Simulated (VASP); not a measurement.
# HO: single point with PBE

HO:

```
CELL_PARAMETERS angstrom
2.09029 0.00000 0.00000
0.00000 2.09029 0.00000
0.00000 0.00000 2.50902
ATOMIC_POSITIONS crystal
H 0.50000 0.50000 0.50000
O 0.00000 0.00000 0.00000
```

* Program: VASP 6.6.1
* Task: single point
* Functional: PBE
* Potentials or basis: VASP PAW PBE potentials, release 64 (H, O)
* Cutoff: 520 eV
* k mesh: 8 × 8 × 6
* Occupations: gaussian, width 0.1 eV
* Spin: collinear spin, ferromagnetic start
* Starting moments: [0.0, 0.53] μB
* Dipole correction: no
* Further INCAR settings: ALGO = Normal; EDIFF = 1e-07; NBANDS = 14

```
Pressure                                              : -0.5 GPa
Net moment                                            : 0.00 μB per cell
Valence electrons inside the program's atomic spheres : H 0.26; O 4.74
```

Stress tensor (GPa, compression positive):
```
-0.53  0.00  0.00
 0.00 -0.53  0.00
 0.00  0.00 -0.39
```

Levels at points of the mesh, in eV from the Fermi level:
Spin up:
| k point | band 1 | band 2 | band 3 | band 4 | band 5 | band 6 | band 7 | band 8 |
| --- | --- | --- | --- | --- | --- | --- | --- | --- |
| (0.00, 0.00, 0.00) | -21.40 | -2.29 | -0.51 | 0.65 | 0.65 | 20.16 | 24.01 | 26.57 |
| (0.50, 0.00, 0.00) | -18.01 | -9.21 | -0.76 | 1.56 | 4.60 | 14.06 | 21.76 | 28.37 |
| (0.50, 0.50, 0.00) | -15.45 | -5.24 | -5.24 | 0.33 | 1.10 | 20.02 | 20.02 | 23.78 |
| (0.00, 0.00, 0.50) | -19.79 | -9.85 | 0.96 | 0.96 | 5.68 | 17.11 | 27.83 | 29.59 |
| (0.50, 0.00, 0.50) | -17.06 | -6.58 | -4.50 | -0.96 | 1.76 | 18.89 | 22.11 | 28.01 |
| (0.50, 0.50, 0.50) | -14.75 | -4.35 | -4.35 | -2.18 | 3.33 | 13.80 | 14.00 | 14.00 |
Spin down:
```csv
k point,band 1,band 2,band 3,band 4,band 5,band 6
"(0.00, 0.00, 0.00)",-21.40,-2.29,-0.51,0.65,0.65,20.16
"(0.50, 0.00, 0.00)",-18.01,-9.21,-0.76,1.56,4.60,14.06
"(0.50, 0.50, 0.00)",-15.45,-5.24,-5.24,0.33,1.10,20.02
"(0.00, 0.00, 0.50)",-19.79,-9.85,0.96,0.96,5.68,17.11
"(0.50, 0.00, 0.50)",-17.06,-6.58,-4.50,-0.97,1.76,18.89
"(0.50, 0.50, 0.50)",-14.75,-4.35,-4.35,-2.18,3.33,13.80
```

Run time: 22 s on 1 thread of Intel Xeon 8259CL (shared host), peak memory 0.13 GiB.

Caveat: the k points lie up to 0.42 Å⁻¹ apart.
